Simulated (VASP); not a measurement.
TiSn2O6 (an interface model): single point with PBEsol

TiSn2O6 (an interface model):

```
Sn Ti O
1.0
     4.76905    0.00000    0.00000
     0.00000    4.76905    0.00000
     0.00000    0.00000    9.33498
Sn Ti O
4 2 12
Cartesian
  0.0000 0.0000 0.0033
  0.0000 0.0000 3.2183
  2.3845 2.3845 1.5874
  2.3845 2.3845 4.8024
  0.0000 0.0000 6.3545
  2.3845 2.3845 7.7861
  1.4774 1.4774 9.2970
  1.4589 1.4589 3.2019
  1.4391 1.4391 6.3960
  3.2917 3.2917 9.2970
  3.3102 3.3102 3.2019
  3.3299 3.3299 6.3960
  0.9256 3.8434 1.6038
  0.9071 3.8619 4.8438
  0.9454 3.8236 7.7448
  3.8434 0.9256 1.6038
  3.8619 0.9071 4.8438
  3.8236 0.9454 7.7448
```

```json
{
  "Program": "VASP 6.6.1",
  "Task": "single point",
  "Functional": "PBEsol",
  "Potentials or basis": "VASP PAW PBE potentials, release 64 (Sn_d, Ti_sv, O)",
  "Cutoff": "520 eV",
  "k mesh": "5 × 5 × 1",
  "Occupations": "fermi-dirac, width 0.05 eV",
  "Spin": "no spin polarisation"
}
```

```yaml
Pressure: -2.5 GPa
Largest_force: 0.035 eV/Å
Band_gap_on_the_k_mesh: 1.73 eV
```

Forces on the atoms (eV/Å):
```
Sn   0.000  0.000 -0.007
Sn   0.000  0.000 -0.003
Sn   0.000  0.000  0.003
Sn   0.000  0.000  0.007
Ti   0.000  0.000 -0.013
Ti   0.000  0.000  0.013
O   -0.010 -0.010 -0.005
O   -0.008 -0.008 -0.004
O   -0.025 -0.025 -0.001
O    0.010  0.010 -0.005
O    0.008  0.008 -0.004
O    0.025  0.025 -0.001
O    0.008 -0.008  0.004
O    0.010 -0.010  0.005
O    0.025 -0.025  0.001
O   -0.008  0.008  0.004
O   -0.010  0.010  0.005
O   -0.025  0.025  0.001
```

Stress tensor (GPa, compression positive):
```
-4.13  0.00  0.00
 0.00 -4.13  0.00
 0.00  0.00  0.84
```

Levels at points of the mesh, in eV from the valence-band top:
| k point | band 73 | band 74 | band 75 | band 76 | band 77 | band 78 | band 79 | band 80 |
| --- | --- | --- | --- | --- | --- | --- | --- | --- |
| (0.00, 0.00, 0.00) | -0.91 | -0.63 | -0.62 | 0.00 | 1.73 | 2.10 | 2.50 | 3.00 |

Wall time 3.2 min on 1 thread of Intel(R) Xeon(R) Processor (Emerald Rapids) (shared host), peak memory 0.33 GiB.

Caveat: the k points lie up to 0.67 Å⁻¹ apart; the PAW data sets were made with another functional, which shifts forces and pressure a little; spin-orbit coupling is left out, which moves the levels of the heavy elements.
